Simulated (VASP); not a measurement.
# Co (Fd-3m) in VASP: a series of runs

Co is run at these levels: PBEsol; tasks: single point.

All numbers are computed with VASP 6.6.1; they aren't measurements. Logs are shortened: lines on timing, memory, paths and dates and some standing lists are left out, and cuts for length are marked.

**1. The cell of the first run**

The structure is cubic, space group Fd-3m (No. 227). Conventional cell: a = 4.785 Å, b = 4.785 Å, c = 4.785 Å, α = 90.00°, β = 90.00°, γ = 90.00°. Co (site symmetry -43m) has 4 Co at 2.07 Å within 2.7 Å.

This isn't the form of Co at room conditions, which is hcp.

**2. Single point, PBEsol, collinear spin, ferromagnetic start (13.69 Å³/atom)**

INCAR reads:

```
PREC = Accurate
ENCUT = 690
EDIFF = 1E-6
ISMEAR = -1
SIGMA = 0.05
LREAL = False
LASPH = True
NELM = 200
ALGO = Normal
ISIF = 2
LWAVE = False
LCHARG = False
ISPIN = 2
MAGMOM = -0.337 -0.337
LORBIT = 11
LMAXMIX = 4
GGA = PS
NBANDS = 28
GGA_COMPAT = False
```

KPOINTS reads:

```
regular mesh
0
Gamma
  13 13 13
```

POSCAR reads:

```
Co
1.0
    0.0000000000      2.3923993362      2.3923993362
    2.3923993362      0.0000000000      2.3923993362
    2.3923993362      2.3923993362      0.0000000000
Co
2
Direct
    0.1250000000      0.1250000000      0.1250000000
    0.8750000000      0.8750000000      0.8750000000
```

Potentials or basis: VASP PAW PBE potentials, release 64 (Co_sv).

Started as:

```sh
$ cat potpaw_PBE.64/Co_sv/POTCAR > POTCAR
$ mpirun -np 1 vasp_std > vasp.out
```

OUTCAR:

```text
PREC = Accurate
   ENCUT = 690
   EDIFF = 1E-6
   ISMEAR = -1
   LREAL = False
   LASPH = True
   NELM = 200
   ISIF = 2
   ISPIN = 2
   LORBIT = 11
   GGA = PS

 ion  position               nearest neighbor table
   1  0.125  0.125  0.125-   2 2.07   2 2.07   2 2.07   2 2.07
   2  0.875  0.875  0.875-   1 2.07   1 2.07   1 2.07   1 2.07

  LATTYP: Found a face centered cubic cell.
 ALAT       =     4.7847986724

  Lattice vectors:

 A1 = (   0.0000000000,   2.3923993362,   2.3923993362)
 A2 = (   2.3923993362,   0.0000000000,   2.3923993362)
 A3 = (   2.3923993362,   2.3923993362,   0.0000000000)

Analysis of symmetry for initial positions (statically):
=====================================================================
 Subroutine PRICEL returns:
 Original cell was already a primitive cell.

 Routine SETGRP: Setting up the symmetry group for a
 face centered cubic supercell.

 Subroutine GETGRP returns: Found 48 space group operations
 (whereof 12 operations were pure point group operations)
 out of a pool of 48 trial point group operations.

The static configuration has the point symmetry D_3d.
 The point group associated with its full space group is O_h .

Analysis of symmetry for dynamics (positions and initial velocities):
=====================================================================
 Subroutine PRICEL returns:
 Original cell was already a primitive cell.

 Routine SETGRP: Setting up the symmetry group for a
 face centered cubic supercell.

 Subroutine GETGRP returns: Found 48 space group operations
 (whereof 12 operations were pure point group operations)
 out of a pool of 48 trial point group operations.

The dynamic configuration has the point symmetry D_3d.
 The point group associated with its full space group is O_h .

Analysis of structural, dynamic, and magnetic symmetry:
=====================================================================
 Subroutine PRICEL returns:
 Original cell was already a primitive cell.

 Routine SETGRP: Setting up the symmetry group for a
 face centered cubic supercell.

 Subroutine GETGRP returns: Found 48 space group operations
 (whereof 12 operations were pure point group operations)
 out of a pool of 48 trial point group operations.

The overall configuration has the point symmetry D_3d.
 The point group associated with its full space group is O_h .

 Subroutine INISYM returns: Found 48 space group operations
 (whereof 12 operations are pure point group operations),
 and found     1 'primitive' translations

[... 115 lines left out ...]
  volume/ion in A,a.u.               =      13.69        92.41
  Fermi-wavevector in a.u.,A,eV,Ry     =   1.759506  3.324985 42.121760  3.095862
  Thomas-Fermi vector in A             =   2.828455
   LORBIT       =     11    0 simple, 1 ext, 2 COOP (PROOUT), +10 PAW based schemes
   GGA     = PS    functional components
   LHFCALC =     F    Hartree Fock is set to
   AEXX    =    0.0000 exact exchange contribution
   IVDW    =     0    specifies the selected vdW correction
   LEPSILON=     F    determine dielectric tensor
   LRPA    =     F    only Hartree local field effects (RPA)
 spin polarized calculation
  energy-cutoff  :      690.00
  volume of cell :       27.39
 maximum number of plane-waves:      1143
 NGX is ok and might be reduce to    30

 number of electron      34.0000028 magnetization      -0.4425285

 Free energy of the ion-electron system (eV)
  ---------------------------------------------------
  ext. energy  EPLUGINS =         0.00000000
  ---------------------------------------------------
  free energy    TOTEN  =       -12.73536350 eV

  energy without entropy =      -12.70483398  energy(sigma->0) =      -12.72009874

 E-fermi :   8.5169     XC(G=0): -12.3816

 val. band max:        8.5132933181   @ k =   0.4615   0.0000   0.0000
 cond. band min:       8.5255506659   @ k =   0.3077   0.0769   0.0000
 fundamental gap:      0.0122573478
 Fermi energy:         8.5169041406

 spin component 1

 k-point     1 :       0.0000    0.0000    0.0000
  band No.  band energies     occupation
      1     -86.5569      1.00000
      2     -86.2288      1.00000
      3     -50.0956      1.00000
      4     -50.0956      1.00000
      5     -50.0956      1.00000
      6     -49.5818      1.00000
[... 733 lines left out ...]
     27      28.3564      0.00000
     28      32.3212      0.00000

 [... further k-points ...]

 spin component 2

 k-point     1 :       0.0000    0.0000    0.0000
  band No.  band energies     occupation
      1     -86.8229      1.00000
      2     -86.4969      1.00000
      3     -50.3527      1.00000
      4     -50.3527      1.00000
      5     -50.3527      1.00000
      6     -49.8428      1.00000
[... 733 lines left out ...]
     27      28.2696      0.00000
     28      32.2870      0.00000

 [... further k-points ...]

------------------------ aborting loop because EDIFF is reached ----------------------------------------

  FORCE on cell =-STRESS in cart. coord.  units (eV):
  Direction    XX          YY          ZZ          XY          YZ          ZX
  --------------------------------------------------------------------------------------
  -------------------------------------------------------------------------------------
  Total        0.9363800      0.9363800      0.9363800     -0.0000000      0.0000000      0.0000000
  in kB       54.7812202     54.7812202     54.7812202     -0.0000000      0.0000000      0.0000000
  external PRESSURE =      54.7812202 kB  Pullay stress =       0.0000000 kB

 VOLUME and BASIS-vectors are now :
 -----------------------------------------------------------------------------
  energy-cutoff  :      690.00
  volume of cell :       27.39
      direct lattice vectors                 reciprocal lattice vectors
     0.000000000  2.392399336  2.392399336    -0.208995209  0.208995209  0.208995209
     2.392399336  0.000000000  2.392399336     0.208995209 -0.208995209  0.208995209
     2.392399336  2.392399336  0.000000000     0.208995209  0.208995209 -0.208995209

 POSITION                                       TOTAL-FORCE (eV/Angst)
 -----------------------------------------------------------------------------------
      0.59810      0.59810      0.59810        -0.000000     -0.000000     -0.000000
      4.18670      4.18670      4.18670         0.000000      0.000000      0.000000
 -----------------------------------------------------------------------------------
    total drift:                               -0.000000      0.000000      0.000000

  FREE ENERGIE OF THE ION-ELECTRON SYSTEM (eV)
  ---------------------------------------------------
  free  energy   TOTEN  =       -12.7353635007 eV

  energy  without entropy=      -12.7048339758  energy(sigma->0) =      -12.72009874

 total charge

# of ion       s       p       d       tot
------------------------------------------
    1        2.309   6.109   6.808  15.226
    2        2.309   6.109   6.808  15.226
--------------------------------------------------
tot          4.618  12.217  13.616  30.451

 magnetization (x)

# of ion       s       p       d       tot
------------------------------------------
    1        0.002  -0.001  -0.218  -0.217
    2        0.002  -0.001  -0.218  -0.217
--------------------------------------------------
tot          0.003  -0.001  -0.436  -0.434
```

OSZICAR:

```text
N       E                     dE             d eps       ncg     rms          rms(c)
DAV:   1     0.722221208653E+03    0.72222E+03   -0.22321E+04 11784   0.400E+03
DAV:   2     0.499313665591E+02   -0.67229E+03   -0.64113E+03 13888   0.981E+02
DAV:   3    -0.135721352834E+02   -0.63504E+02   -0.62147E+02 14064   0.295E+02
DAV:   4    -0.147337192577E+02   -0.11616E+01   -0.11605E+01 13396   0.366E+01
DAV:   5    -0.148033222423E+02   -0.69603E-01   -0.69602E-01 13464   0.105E+01    0.154E+01
DAV:   6    -0.138317454459E+02    0.97158E+00   -0.14688E+01 11880   0.951E+01    0.130E+01
DAV:   7    -0.127453697407E+02    0.10864E+01   -0.36937E+00 11880   0.466E+01    0.131E+00
DAV:   8    -0.127391533396E+02    0.62164E-02   -0.46990E-02 12600   0.249E+00    0.758E-01
DAV:   9    -0.127355054313E+02    0.36479E-02   -0.26909E-03 15520   0.100E+00    0.458E-01
DAV:  10    -0.127353092551E+02    0.19618E-03   -0.51060E-04 14904   0.492E-01    0.934E-02
DAV:  11    -0.127352969269E+02    0.12328E-04   -0.61812E-05 13112   0.136E-01    0.492E-02
DAV:  12    -0.127353213088E+02   -0.24382E-04   -0.29418E-05 12536   0.978E-02    0.397E-02
DAV:  13    -0.127353488810E+02   -0.27572E-04   -0.33328E-05 13420   0.878E-02    0.270E-02
DAV:  14    -0.127353631960E+02   -0.14315E-04   -0.72086E-05 15220   0.130E-01    0.918E-03
DAV:  15    -0.127353635007E+02   -0.30476E-06   -0.84296E-06  9580   0.490E-02
   1 F= -.12735364E+02 E0= -.12720099E+02  d E =-.305295E-01  mag=    -0.4476
```

It took 7.7 min on 1 thread of AMD EPYC, shared host; peak memory 0.24 GiB.

What came out:

* Free energy: -12.7354 eV
* Pressure: 5.5 GPa
* Net moment: -0.44 μB per cell
* Site moments: Co -0.22 μB
* Valence electrons inside the program's atomic spheres: Co 15.23

Levels at points of the mesh, in eV from the Fermi level:
Spin up:
| k point | band 13 | band 14 | band 15 | band 16 | band 17 | band 18 | band 19 | band 20 | band 21 | band 22 |
| --- | --- | --- | --- | --- | --- | --- | --- | --- | --- | --- |
| (0.00, 0.00, 0.00) | -3.09 | -3.09 | -1.07 | -1.07 | -1.07 | 0.46 | 0.46 | 14.08 | 14.08 | 14.08 |
Spin down:
```csv
k point,band 15,band 16,band 17,band 18,band 19,band 20
"(0.00, 0.00, 0.00)",-1.29,-1.29,-1.29,0.23,0.23,14.00
```

Caveat: the cell stands under pressure; the PAW data sets were made with another functional, which shifts forces and pressure a little.

**3. Single point, PBEsol, collinear spin, ferromagnetic start**

This run uses another cell than the first one, of 14.26 Å³/atom.

INCAR reads:

```
  PREC = Accurate
  ENCUT = 690
  EDIFF = 1E-6
  ISMEAR = -1
  SIGMA = 0.05
  LREAL = False
  LASPH = True
  NELM = 200
  ALGO = Normal
  ISIF = 2
  LWAVE = False
  LCHARG = False
  ISPIN = 2
  MAGMOM = 1.7 1.7
  LORBIT = 11
  LMAXMIX = 4
  GGA = PS
  NBANDS = 28
  GGA_COMPAT = False
```

KPOINTS reads:

```
Automatic mesh
0
Gamma
  11 11 11
```

POSCAR reads:

```
Co
1.0
    0.0000000000      2.4251754294      2.4251754294
    2.4251754294      0.0000000000      2.4251754294
    2.4251754294      2.4251754294      0.0000000000
Co
2
Direct
    0.1250000000      0.1250000000      0.1250000000
    0.8750000000      0.8750000000      0.8750000000
```

Potentials or basis: VASP PAW PBE potentials, release 64 (Co_sv).

Started as:

```sh
$ cat potpaw_PBE.64/Co_sv/POTCAR > POTCAR
$ mpirun -np 1 vasp_std > vasp.out
```

It took 2.9 min on 1 thread of AMD EPYC 7R43 (Zen 3), shared host; peak memory 0.2 GiB.

The run converged. Its results:

| Item | Value |
| --- | --- |
| Free energy | -12.7554 eV |
| Pressure | -0.9 GPa |
| Net moment | 0.72 μB per cell |
| Site moments | Co +0.36 μB |
| Valence electrons inside the program's atomic spheres | Co 15.19 |

Levels at points of the mesh, in eV from the Fermi level:
Spin up:
```csv
k point,band 15,band 16,band 17,band 18,band 19,band 20,band 21,band 22
"(0.00, 0.00, 0.00)",-1.28,-1.28,-1.28,0.16,0.16,13.59,13.59,13.59
```
Spin down:
| k point | band 14 | band 15 | band 16 | band 17 | band 18 | band 19 | band 20 | band 21 |
| --- | --- | --- | --- | --- | --- | --- | --- | --- |
| (0.00, 0.00, 0.00) | -2.85 | -0.91 | -0.91 | -0.91 | 0.54 | 0.54 | 13.70 | 13.70 |

Caveat: the PAW data sets were made with another functional, which shifts forces and pressure a little.
